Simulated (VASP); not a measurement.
Write the native input for VASP 6.6.1 that does the following.

```yaml
Task: relaxation of cell and atoms
Functional: PBE
Potentials_or_basis: VASP PAW PBE potentials, release 64 (Li_sv, Zn, O)
Cutoff: 600 eV
k_mesh: 4 × 4 × 4
Occupations: gaussian, width 0.1 eV
Spin: no spin polarisation
Dipole_correction: no
Further_INCAR_settings: ALGO = Normal; EDIFF = 1e-06; IBRION = 2; EDIFFG = -0.025; NSW = 80; ISIF = 3
```

The structure of Li2ZnO2 lies in POSCAR:

```
Li2ZnO2
1.0
   -3.0951566229      0.0247274396     -0.0405065098
   -0.0663794259      0.0570582895     -5.2384116626
    0.0428291818     -5.4169022214      0.0603074142
Li Zn O
4 2 4
Direct
    0.5483109339      0.3391685059      0.8340125540
    0.9768661367      0.3268751874      0.3069588710
    0.9340529980      0.6261069961      0.6665728290
    0.4763849280      0.6005432271      0.2000766002
    0.9770420643      0.0269934988      0.9940670992
    0.4656231005      0.0314683163      0.4719031120
    0.5470289191      0.7976364631      0.8395977150
    1.0084183351      0.7765485339      0.3348351902
    0.9959019133      0.2292261267      0.6605201508
    0.5703706711      0.2454331446      0.1914558788
```

The input as run:

INCAR

```
SYSTEM = Li2ZnO2
ALGO = Normal
EDIFF = 1E-6
EDIFFG = -0.025
ENCUT = 600
GGA = PE
IBRION = 2
ISIF = 3
ISMEAR = 0
LASPH = .TRUE.
LCHARG = .FALSE.
LREAL = .FALSE.
LWAVE = .FALSE.
NELM = 80
NSW = 80
PREC = Accurate
SIGMA = 0.1
```

KPOINTS

```
k-points
0
G
  4 4 4
  0 0 0
```

Potentials or basis: VASP PAW PBE potentials, release 64 (Li_sv, Zn, O).

Run with:

```sh
$ cat potpaw_PBE.64/Li_sv/POTCAR potpaw_PBE.64/Zn/POTCAR potpaw_PBE.64/O/POTCAR > POTCAR
$ mpirun -np 1 vasp_std > vasp.out
```

Results of the run:

The relaxed volume is 8.97 Å³/atom and the relaxed cell is a = 3.165 Å, b = 5.172 Å, c = 5.476 Å, α = 89.99°, β = 89.32°, γ = 89.37°. The space group after relaxing (to 0.1 Å) is P-3m1 (No. 164), the energy gained by relaxing is 248.9 meV/atom and the ionic steps are 14. The pressure after relaxing is 0.0 GPa and the largest force after relaxing is 0.024 eV/Å. The band gap on the k mesh is 2.88 eV (least direct gap 3.08 eV).

Caveat: the k points lie up to 0.50 Å⁻¹ apart in the final cell; the cutoff is under 1.25 times the usual one of these potentials, so pressure, stress and relaxed cells hold a basis-set (Pulay) error.

Run time: 15 min on 1 thread of Intel(R) Xeon(R) 6975P-C (Granite Rapids) (shared host), peak memory 0.29 GiB.
